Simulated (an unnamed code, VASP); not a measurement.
## One calculation of C, two programs

File INCAR:

```
SYSTEM = C
PREC = Accurate
ENCUT = 600
EDIFF = 1E-6
ISMEAR = 0
SIGMA = 0.15
LREAL = .False.
LASPH = .True.
NELM = 120
ALGO = Normal
ISIF = 2
LWAVE = .False.
LCHARG = .False.
GGA = RE
IVDW = 12
NBANDS = 16
GGA_COMPAT = .False.
```

Contents of KPOINTS:

```
regular mesh
0
Gamma
  21 21 8
  0 0 0
```

File POSCAR:

```
C
1.0
    2.4759358948      0.0000000000      0.0000000000
   -1.2379679474      2.1442233831      0.0000000000
    0.0000000000      0.0000000000      6.0185049732
C
4
Direct
    0.0000000000      0.0000000000      0.0025000000
    0.0000000000      0.0000000000      0.5025000000
    0.3333333333      0.6666666667      0.0025000000
    0.6666666667      0.3333333333      0.5025000000
```

Input for the unnamed code:

```yaml
crystal:
  lattice:
    - [2.4759358948, 0.0, 0.0]
    - [-1.2379679474, 2.1442233831, 0.0]
    - [0.0, 0.0, 6.0185049732]
  atoms:
    - { symbol: C, position: [0.0, 0.0, 0.0025] }
    - { symbol: C, position: [0.0, 0.0, 0.5025] }
    - { symbol: C, position: [0.3333333333, 0.6666666667, 0.0025] }
    - { symbol: C, position: [0.6666666667, 0.3333333333, 0.5025] }
kpoints:
  mp_grid: { grid: [21, 21, 8] }
hamiltonian:
  xc: revpbe
  pseudopotentials: { kind: paw, paw: { folder: soft_1 } }
  dispersion: d3bj
scf:
  occupations: { method: gaussian, width: 0.15 }
output:
  forces: true
  eigenvalues: true
  stress: true
```

Alike in both runs: task single point; functional revPBE; dispersion D3(BJ); k mesh 21 × 21 × 8; occupations gaussian, width 0.15 eV; no spin polarisation.

```csv
,VASP,unnamed code
version,VASP 6.6.1,unnamed code
potentials or method,"VASP PAW PBE potentials, release 64 (C)","scalar-relativistic, plane waves, PAW"
plane-wave cutoff (eV),600,420
valence electrons in the cell,16,16
```

|  | VASP | unnamed code | unnamed code less VASP |
| --- | --- | --- | --- |
| gap on the k mesh at the Fermi level (eV) | none | none | - |
| pressure (GPa) | -0.7 | -0.7 | +0.08 |
| traceless stress, the component that is largest in VASP (GPa) | 5.13 | 5.48 | +0.351 |

VASP's potentials were made for PBE, not for revPBE. A gap of «none» marks a metal or a gap that the smearing closes.

How long it took:

|  | unnamed code | VASP |
| --- | --- | --- |
| wall time | 1.7 s | not given |
| run on | 2 threads | 1 core |
| processor | Intel Xeon 6975P-C (Granite Rapids) | virtual AMD Turin |
| launch command | `dft run input.yaml --threads 2 --pin off --max-ram 4096MiB --backend cpu --events-out ev --progress --plain --runs-dir out` | `mpirun -np 1 vasp_std > vasp.out` |

Each time is that of a single run on a host shared with other jobs, which can slow it. A time includes anything else that the run computed. The unnamed code was a development build.
